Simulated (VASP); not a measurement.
# ScSi3 (P1) in VASP: a series of runs

The runs below take ScSi3 through single point, with PBE.

Program: VASP 6.6.1. These are calculated values, not measurements. Logs are shortened: lines on timing, memory, paths and dates and some standing lists are left out, and cuts for length are marked.

### 1 The cell of the first run

The typed cell holds 4 atoms: a = 3.938 Å, b = 3.893 Å, c = 4.015 Å, α = 89.70°, β = 89.59°, γ = 90.52°.

### 2 Single point, PBE (atoms moved at random and the cell strained at random)

Contents of INCAR:

```
PREC     = Accurate       # precision mode
ENCUT    = 520            # plane-wave cutoff, eV
EDIFF    = 1E-6           # SCF threshold, eV
ISMEAR   = 0              # smearing method
SIGMA    = 0.05           # smearing width, eV
LREAL    = False          # projectors in reciprocal space
LASPH    = True           # aspherical terms in the spheres
NELM     = 80             # most SCF steps
ALGO     = Normal         # electronic algorithm
ISIF     = 2              # what is computed and relaxed
LWAVE    = False          # write WAVECAR
LCHARG   = False          # write CHGCAR
GGA      = PE             # functional
NBANDS   = 20             # bands
```

Contents of KPOINTS:

```
Automatic mesh
0
Gamma
  8 8 8
```

Contents of POSCAR:

```
ScSi3
1.0
    3.9375164068     -0.0178196297      0.0141964871
   -0.0178196297      3.8933802406      0.0103661842
    0.0141964871      0.0103661842      4.0146915705
Sc Si
1 3
Direct
   -0.0215914915     -0.0356848793      0.0037198774
   -0.0054618617      0.5100560895      0.5264024145
    0.4871404048      0.5351424723      0.0014166572
    0.5399129484     -0.0095136825      0.4684610509
```

Potentials or basis: VASP PAW PBE potentials, release 64 (Sc_sv, Si).

Launch:

```
cat potpaw_PBE.64/Sc_sv/POTCAR potpaw_PBE.64/Si/POTCAR > POTCAR
mpirun -np 1 vasp_std > vasp.out
```

OUTCAR:

```text
PREC = Accurate
   ENCUT = 520
   EDIFF = 1E-6
   ISMEAR = 0
   LREAL = False
   LASPH = True
   NELM = 80
   ISIF = 2
   GGA = PE

 ion  position               nearest neighbor table
   1  0.978  0.964  0.004-   4 2.54   3 2.54   2 2.62   3 2.62   2 2.74   4 2.77   2 2.85   4 2.90
                             3 2.96   3 2.98   2 2.99   4 3.07
   2  0.995  0.510  0.526-   4 2.61   1 2.62   4 2.70   3 2.73   1 2.74   3 2.75   4 2.84   1 2.85
                             3 2.85   3 2.92   4 2.97   1 2.99
   3  0.487  0.535  0.001-   1 2.54   4 2.60   1 2.62   2 2.73   2 2.75   4 2.78   4 2.83   2 2.85
                             2 2.92   1 2.96   1 2.98   4 3.03
   4  0.540  0.990  0.468-   1 2.54   3 2.60   2 2.61   2 2.70   1 2.77   3 2.78   3 2.83   2 2.84
                             1 2.90   2 2.97   3 3.03   1 3.07

  LATTYP: Found a triclinic cell.
 ALAT       =     5.6071685551
 B/A-ratio  =     0.6943673588
 C/A-ratio  =     1.5994070070
 COS(alpha) =     0.0006887954
 COS(beta)  =     0.6437763837
 COS(gamma) =     0.6981107974

  Lattice vectors:

 A1 = (   0.0036231426,  -3.9037464248,  -4.0250577547)
 A2 = (   0.0178196297,  -3.8933802406,  -0.0103661842)
 A3 = (  -3.9659093810,  -0.0029127387,  -8.0435796281)

Analysis of symmetry for initial positions (statically):
=====================================================================
 Subroutine PRICEL returns:
 Original cell was already a primitive cell.

 Routine SETGRP: Setting up the symmetry group for a
 triclinic supercell.

 Subroutine GETGRP returns: Found  1 space group operations
 (whereof  1 operations were pure point group operations)
 out of a pool of  2 trial point group operations.

The static configuration has the point symmetry C_1 .

Analysis of symmetry for dynamics (positions and initial velocities):
=====================================================================
 Subroutine PRICEL returns:
 Original cell was already a primitive cell.

 Routine SETGRP: Setting up the symmetry group for a
 triclinic supercell.

 Subroutine GETGRP returns: Found  1 space group operations
 (whereof  1 operations were pure point group operations)
 out of a pool of  2 trial point group operations.

The dynamic configuration has the point symmetry C_1 .

 Subroutine INISYM returns: Found  1 space group operations
 (whereof  1 operations are pure point group operations),
 and found     1 'primitive' translations

----------------------------------------------------------------------------------------

                                     Primitive cell

  volume of cell :      61.5437

  direct lattice vectors                    reciprocal lattice vectors
     3.937516407 -0.017819630  0.014196487     0.253975716  0.001164822 -0.000901100
    -0.017819630  3.893380241  0.010366184     0.001164822  0.256853329 -0.000667330
     0.014196487  0.010366184  4.014691571    -0.000901100 -0.000667330  0.249090047

  length of vectors
     3.937582321  3.893434820  4.014730054     0.253979986  0.256856837  0.249092570

  position of ions in fractional coordinates (direct lattice)
     0.978408509  0.964315121  0.003719877
     0.994538138  0.510056089  0.526402414
     0.487140405  0.535142472  0.001416657
     0.539912948  0.990486318  0.468461051

  ion indices of the primitive-cell ions
   primitive index   ion index
                 1           1
                 2           2
                 3           3
                 4           4

----------------------------------------------------------------------------------------

 KPOINTS: Automatic mesh

Automatic generation of k-mesh.
 Grid dimensions read from file:
 generate k-points for:    8    8    8

 Generating k-lattice:

  Cartesian coordinates                     Fractional coordinates (reciprocal lattice)
     0.031746965  0.000145603 -0.000112637     0.125000000 -0.000000000  0.000000000
     0.000145603  0.032106666 -0.000083416     0.000000000  0.125000000  0.000000000
    -0.000112637 -0.000083416  0.031136256     0.000000000  0.000000000  0.125000000

  Length of vectors
     0.031747498  0.032107105  0.031136571

  Shift w.r.t. Gamma in fractional coordinates (k-lattice)
     0.000000000  0.000000000  0.000000000

 Subroutine IBZKPT returns following result:
 ===========================================

 Found    260 irreducible k-points:

 Following reciprocal coordinates:
            Coordinates               Weight
  0.000000  0.000000  0.000000      1.000000
  0.125000 -0.000000 -0.000000      2.000000
  0.250000 -0.000000 -0.000000      2.000000
  0.375000  0.000000  0.000000      2.000000
  0.500000 -0.000000 -0.000000      1.000000
  0.000000  0.125000  0.000000      2.000000
[... 16 lines left out ...]
  0.125000  0.375000  0.000000      2.000000
  0.250000  0.375000  0.000000      2.000000
 [... further k-points ...]
   k-points           NKPTS =    260   k-points in BZ     NKDIM =    260   number of bands    NBANDS=     20
   number of dos      NEDOS =    301   number of ions     NIONS =      4
   total plane-waves  NPLWV =  27000
   dimension x,y,z NGX =    30 NGY =   30 NGZ =   30
   dimension x,y,z NGXF=    60 NGYF=   60 NGZF=   60
   ions per type =               1   3
   NGX,Y,Z   is equivalent  to a cutoff of  12.67, 12.81, 12.42 a.u.
   NGXF,Y,Z  is equivalent  to a cutoff of  25.33, 25.62, 24.85 a.u.
 SYSTEM =  unknown system
   PREC   = accura    normal or accurate (medium, high low for compatibility)
   ISTART =      0    job   : 0-new  1-cont  2-samecut
   ICHARG =      2    charge: 1-file 2-atom 10-const
   ISPIN  =      1    spin polarized calculation?
   LNONCOLLINEAR =      F non collinear calculations
   LSORBIT =      F    spin-orbit coupling
   LASPH  =      T    aspherical Exc in radial PAW
   ENCUT  =  520.0 eV  38.22 Ry    6.18 a.u.   7.32  7.24  7.46*2*pi/ulx,y,z
   NELM   =     80;   NELMIN=  2; NELMDL= -5     # of ELM steps
   EDIFF  = 0.1E-05   stopping-criterion for ELM
   LREAL  =      F    real-space projection
   EDIFFG = 0.1E-04   stopping-criterion for IOM
   NSW    =      0    number of steps for IOM
   IBRION =     -1    ionic relax: 0-MD 1-quasi-New 2-CG
   NFREE  =      0    steps in history (QN), initial steepest desc. (CG)
   ISIF   =      2    stress and relaxation
   ISYM   =      2    0-nonsym 1-usesym 2-fastsym
   POTIM  = 0.5000    time-step for ionic-motion
   TEBEG  =    0.0;   TEEND  =   0.0 temperature during run
   PSTRESS=    0.0 pullay stress
   NELECT =      23.0000    total number of electrons
   NUPDOWN=      -1.0000    fix difference up-down
   EMIN   =  10.00;   EMAX   =-10.00  energy-range for DOS
   EFERMI =   0.00;   METHOD = LEGACY
   ISMEAR =     0;   SIGMA  =   0.05  broadening in eV -4-tet -1-fermi 0-gaus
   EFERMI_NEDOS =   21; number of points for ismear=-14 and -15
   IALGO  =     38    algorithm
   IMIX   =      4    mixing-type and parameters
     AMIX     =   0.40;   BMIX     =  1.00
     AMIX_MAG =   1.60;   BMIX_MAG =  1.00
  volume/ion in A,a.u.               =      15.39       103.83
  Fermi-wavevector in a.u.,A,eV,Ry     =   1.179206  2.228375 18.919250  1.390526
  Thomas-Fermi vector in A             =   2.315521
   LORBIT       =      0    0 simple, 1 ext, 2 COOP (PROOUT), +10 PAW based schemes
   GGA     = PE    functional components
   LHFCALC =     F    Hartree Fock is set to
   AEXX    =    0.0000 exact exchange contribution
   IVDW    =     0    specifies the selected vdW correction
   LEPSILON=     F    determine dielectric tensor
   LRPA    =     F    only Hartree local field effects (RPA)
 non-spin polarized calculation
 Gauss-broadening in eV      SIGMA  =   0.05
  energy-cutoff  :      520.00
  volume of cell :       61.54
 maximum number of plane-waves:      1676
 NGX is ok and might be reduce to    30
   NGX = 15   NGY = 15   NGZ = 15

 number of electron      23.0000000 magnetization

 Free energy of the ion-electron system (eV)
  ---------------------------------------------------
  ext. energy  EPLUGINS =         0.00000000
  ---------------------------------------------------
  free energy    TOTEN  =       -22.76466382 eV

  energy without entropy =      -22.76188770  energy(sigma->0) =      -22.76327576

 E-fermi :   8.9320     XC(G=0): -11.1611

 val. band max:        8.9255923332   @ k =   0.3750  -0.1250   0.2500
 cond. band min:       8.9334497403   @ k =  -0.3750  -0.1250   0.2500
 fundamental gap:      0.0078574071
 Fermi energy:         8.9320379710

 k-point     1 :       0.0000    0.0000    0.0000
  band No.  band energies     occupation
      1     -40.2417      2.00000
      2     -18.9926      2.00000
      3     -18.9783      2.00000
      4     -18.9628      2.00000
      5      -4.0116      2.00000
      6       3.3184      2.00000
[... 12 lines left out ...]
     19      12.7136      0.00000
     20      15.3306      0.00000

 k-point     2 :       0.1250   -0.0000   -0.0000
  band No.  band energies     occupation
      1     -40.2414      2.00000
      2     -18.9966      2.00000
      3     -18.9808      2.00000
      4     -18.9634      2.00000
      5      -3.8618      2.00000
      6       2.5268      2.00000
[... 12 lines left out ...]
     19      13.4619      0.00000
     20      14.4530      0.00000

 k-point     3 :       0.2500   -0.0000   -0.0000
  band No.  band energies     occupation
      1     -40.2405      2.00000
      2     -19.0134      2.00000
      3     -18.9819      2.00000
      4     -18.9629      2.00000
      5      -3.4235      2.00000
      6       1.1334      2.00000
[... 12 lines left out ...]
     19      13.4798      0.00000
     20      14.1854      0.00000

 k-point     4 :       0.3750    0.0000    0.0000
  band No.  band energies     occupation
      1     -40.2396      2.00000
      2     -19.0330      2.00000
      3     -18.9807      2.00000
      4     -18.9615      2.00000
      5      -2.7460      2.00000
      6      -0.1973      2.00000
[... 12 lines left out ...]
     19      14.7897      0.00000
     20      15.1029      0.00000

 k-point     5 :       0.5000   -0.0000   -0.0000
  band No.  band energies     occupation
      1     -40.2392      2.00000
      2     -19.0413      2.00000
      3     -18.9801      2.00000
      4     -18.9609      2.00000
      5      -2.1887      2.00000
      6      -0.9806      2.00000
[... 12 lines left out ...]
     19      15.1728      0.00000
     20      15.4996      0.00000

 k-point     6 :       0.0000    0.1250    0.0000
  band No.  band energies     occupation
      1     -40.2413      2.00000
      2     -18.9920      2.00000
      3     -18.9831      2.00000
      4     -18.9659      2.00000
      5      -3.8600      2.00000
      6       2.7612      2.00000
[... 12 lines left out ...]
     19      13.5703      0.00000
     20      14.4429      0.00000

 k-point     7 :       0.1250    0.1250   -0.0000
  band No.  band energies     occupation
      1     -40.2410      2.00000
      2     -18.9958      2.00000
      3     -18.9848      2.00000
      4     -18.9675      2.00000
      5      -3.7091      2.00000
      6       2.4450      2.00000
[... 12 lines left out ...]
     19      13.5431      0.00000
     20      13.8128      0.00000
[... 277 lines left out ...]
 k-point    20 :      -0.2500    0.2500    0.0000
  band No.  band energies     occupation
      1     -40.2391      2.00000
      2     -19.0096      2.00000
      3     -18.9988      2.00000
      4     -18.9724      2.00000
      5      -2.8678      2.00000
      6       1.5055      2.00000
[... 12 lines left out ...]
     19      13.7370      0.00000
     20      13.9237      0.00000

 k-point    21 :      -0.1250    0.2500   -0.0000
  band No.  band energies     occupation
      1     -40.2400      2.00000
      2     -19.0017      2.00000
      3     -18.9932      2.00000
      4     -18.9702      2.00000
      5      -3.2799      2.00000
      6       1.4250      2.00000
[... 12 lines left out ...]
     19      13.6279      0.00000
     20      14.0202      0.00000

 k-point    22 :       0.0000    0.3750   -0.0000
  band No.  band energies     occupation
      1     -40.2394      2.00000
      2     -19.0234      2.00000
      3     -18.9871      2.00000
      4     -18.9655      2.00000
      5      -2.7367      2.00000
      6      -0.0696      2.00000
[... 12 lines left out ...]
     19      14.9249      0.00000
     20      15.0893      0.00000

 k-point    23 :       0.1250    0.3750    0.0000
  band No.  band energies     occupation
      1     -40.2390      2.00000
      2     -19.0223      2.00000
      3     -18.9912      2.00000
      4     -18.9687      2.00000
      5      -2.5958      2.00000
      6       0.0392      2.00000
[... 12 lines left out ...]
     19      14.3485      0.00000
     20      14.6371      0.00000

 k-point    24 :       0.2500    0.3750    0.0000
  band No.  band energies     occupation
      1     -40.2382      2.00000
      2     -19.0198      2.00000
      3     -19.0059      2.00000
      4     -18.9712      2.00000
      5      -2.1990      2.00000
      6       0.3670      2.00000
[... 12 lines left out ...]
     19      14.1599      0.00000
     20      14.5167      0.00000

 [... further k-points ...]
[... 5 lines left out ...]
  --------------------------------------------------------------------------------------
  -------------------------------------------------------------------------------------
  Total        2.6290473      2.1513704      1.8931881      0.1300335      0.5129918     -0.9558164
  in kB       68.4423890     56.0069525     49.2856544      3.3851809     13.3547923    -24.8829137
  external PRESSURE =      57.9116653 kB  Pullay stress =       0.0000000 kB

 VOLUME and BASIS-vectors are now :
 -----------------------------------------------------------------------------
  energy-cutoff  :      520.00
  volume of cell :       61.54
      direct lattice vectors                 reciprocal lattice vectors
     3.937516407 -0.017819630  0.014196487     0.253975716  0.001164822 -0.000901100
    -0.017819630  3.893380241  0.010366184     0.001164822  0.256853329 -0.000667330
     0.014196487  0.010366184  4.014691571    -0.000901100 -0.000667330  0.249090047

 POSITION                                       TOTAL-FORCE (eV/Angst)
 -----------------------------------------------------------------------------------
      3.83537      3.73705      0.03882         1.334338      2.128528     -0.328742
      3.91439      1.97358      2.13275         0.259705     -0.865041     -0.668678
      1.90861      2.07485      0.01815        -0.207498     -1.682159     -0.071121
      2.11492      3.85157      1.89866        -1.386545      0.418672      1.068540
 -----------------------------------------------------------------------------------
    total drift:                                0.000426      0.000336     -0.000248

  FREE ENERGIE OF THE ION-ELECTRON SYSTEM (eV)
  ---------------------------------------------------
  free  energy   TOTEN  =       -22.7646638166 eV

  energy  without entropy=      -22.7618876976  energy(sigma->0) =      -22.76327576
```

It used 330 s of CPU time on 1 thread of AMD EPYC 7R13 Processor (Zen 3), with other jobs on the host.

Results:

```
Free energy   : -22.7647 eV
Pressure      : 5.8 GPa
Largest force : 2.534 eV/Å
```

Forces in eV/Å, atoms in the order of the input:
```
Sc   1.334  2.129 -0.329
Si   0.260 -0.865 -0.669
Si  -0.207 -1.682 -0.071
Si  -1.387  0.419  1.069
```

Caveat: the cell differs from its parent crystal (atoms moved at random and the cell strained at random); forces of over 1 eV/Å act on the atoms, so gaps and moduli don't describe the material at rest.

(Continued in part 2 of 2.)
